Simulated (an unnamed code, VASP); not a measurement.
# Two plane-wave programs on MgO

The input INCAR:

```
  PREC = Accurate
  ENCUT = 520
  EDIFF = 1E-7
  ISMEAR = 0
  SIGMA = 0.05
  LREAL = F
  LASPH = T
  NELM = 80
  ALGO = Normal
  ISIF = 2
  LWAVE = F
  LCHARG = F
  GGA = PS
  NBANDS = 36
```

File KPOINTS:

```
regular mesh
0
Gamma
  9 9 2
```

The input POSCAR:

```
MgO
1.0
    2.1075959645     -2.1075959645      0.0000000000
    2.1075959645      0.0000000000     -2.1075959645
    9.2964092618      9.2964092618      9.2964092618
Mg O
6 6
Direct
    1.0000000000      0.0000000000      0.3400661328
    0.3333333333      0.3333333333      0.1889256293
    0.6666666667      0.6666666667      0.4912066363
    1.0000000000      1.0000000000      0.7934876432
    0.3333333333      0.3333333333      0.6423471398
    0.6666666667      0.6666666667      0.0377851259
    0.6666666667      0.6666666667      0.2644958811
    0.0000000000      0.0000000000      0.1133553776
    0.3333333333      0.3333333333      0.4156363846
    0.6666666667      0.6666666667      0.7179173915
    1.0000000000      1.0000000000      0.5667768880
    0.3333333333      0.3333333333      0.8690578950
```

Input for the unnamed code:

```yaml
crystal:
  lattice:
    - [2.1075959645, -2.1075959645, 0.0]
    - [2.1075959645, 0.0, -2.1075959645]
    - [9.2964092618, 9.2964092618, 9.2964092618]
  atoms:
    - { symbol: Mg, position: [1.0, 0.0, 0.3400661328] }
    - { symbol: Mg, position: [0.3333333333, 0.3333333333, 0.1889256293] }
    - { symbol: Mg, position: [0.6666666667, 0.6666666667, 0.4912066363] }
    - { symbol: Mg, position: [1.0, 1.0, 0.7934876432] }
    - { symbol: Mg, position: [0.3333333333, 0.3333333333, 0.6423471398] }
    - { symbol: Mg, position: [0.6666666667, 0.6666666667, 0.0377851259] }
    - { symbol: O, position: [0.6666666667, 0.6666666667, 0.2644958811] }
    - { symbol: O, position: [0.0, 0.0, 0.1133553776] }
    - { symbol: O, position: [0.3333333333, 0.3333333333, 0.4156363846] }
    - { symbol: O, position: [0.6666666667, 0.6666666667, 0.7179173915] }
    - { symbol: O, position: [1.0, 1.0, 0.566776888] }
    - { symbol: O, position: [0.3333333333, 0.3333333333, 0.869057895] }
basis:
  ecutwfc: 520.0
kpoints:
  mp_grid: { grid: [9, 9, 2] }
hamiltonian:
  xc: pbesol
  pseudopotentials: { kind: paw, paw: { folder: soft_1 } }
scf:
  occupations: { method: gaussian, width: 0.05 }
output:
  forces: true
  stress: true
  eigenvalues: true
```

Alike in both runs: task single point; functional PBEsol; k mesh 9 × 9 × 2; occupations gaussian, width 0.05 eV; no spin polarisation.

|  | VASP | unnamed code |
| --- | --- | --- |
| version | VASP 6.6.1 | unnamed code |
| potentials or method | VASP PAW PBE potentials, release 64 (Mg, O) | scalar-relativistic, plane waves, PAW |
| plane-wave cutoff (eV) | 520 | 520 |
| valence electrons in the cell | 48 | 96 |

The unnamed code gave:

```
gap on the k mesh at the Fermi level (eV)                     : none
pressure (GPa)                                                : -1.2
traceless stress, the component that is largest in VASP (GPa) : -3.75
rms of the force components (eV/Å)                            : 0.564
```

Estimate VASP's values.

gap on the k mesh at the Fermi level (eV): none; pressure (GPa): -1.7; traceless stress, the component that is largest in VASP (GPa): -3.74; rms of the force components (eV/Å): 0.560.

VASP's potentials were made for PBE, not for PBEsol, and the unnamed code warns of the same on its side. Atom by atom the forces differ by 0.006 eV/Å (rms over components). A gap of «none» marks a metal or a gap that the smearing closes. The functional is the same, so the differences come from potentials, cutoffs and numerics. VASP's potentials hold 48 valence electrons a cell and the unnamed code's 96, so a difference there can come from the potentials and not from the codes.

Run times:

|  | unnamed code | VASP |
| --- | --- | --- |
| wall time | 28 s | not given |
| run on | 2 threads | 1 core |
| processor | Arm Neoverse N1 | Intel Xeon 6975P-C (Granite Rapids) |
| launch command | `dft run input.yaml --threads 2 --pin off --max-ram 4096MiB --backend cpu --events-out ev --progress --plain --runs-dir out` | `mpirun -np 1 vasp_std > vasp.out` |

Each time is that of a single run on a host shared with other jobs, which can slow it. A run may also have computed things that aren't shown. The unnamed code was a development build.
